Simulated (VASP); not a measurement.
Input of a VASP 6.6.1 run:

Contents of INCAR:

```
ALGO = Normal ; EDIFF = 1E-6
ENCUT = 500 ; GGA = PE
GGA_COMPAT = False ; ISIF = 2
ISMEAR = 0 ; LASPH = True
LCHARG = False ; LREAL = False
LWAVE = False ; NBANDS = 17
NELM = 120 ; PREC = Accurate
SIGMA = 0.015
```

File KPOINTS:

```
k-points
0
Gamma
  7 7 7
```

Contents of POSCAR:

```
TlBr
1.0
    3.9800000000      0.0000000000      0.0000000000
    0.0000000000      3.9800000000      0.0000000000
    0.0000000000      0.0000000000      3.9800000000
Tl Br
1 1
Direct
    0.0000000000      0.0000000000      0.0000000000
    0.5000000000      0.5000000000      0.5000000000
```

Potentials or basis: VASP PAW PBE potentials, release 64 (Tl_d, Br).

Command:

```sh
$ cat potpaw_PBE.64/Tl_d/POTCAR potpaw_PBE.64/Br/POTCAR > POTCAR
$ mpirun -np 1 vasp_std > vasp.out
```

What does it give for the band gap on the k mesh?

2.30 eV.

Estimate the pressure.

1.2 GPa.

Caveat: spin-orbit coupling is left out, which moves the levels of the heavy elements; an odd mesh through Γ misses points on the zone boundary, where band edges can lie. A hybrid or GW would open this gap; PBE tends to underestimate it.

Run time: the PBE single point behind this (2 atoms in its input) took 22 s of wall time on one MPI rank of Intel Xeon 8259CL. The host was shared with other jobs.
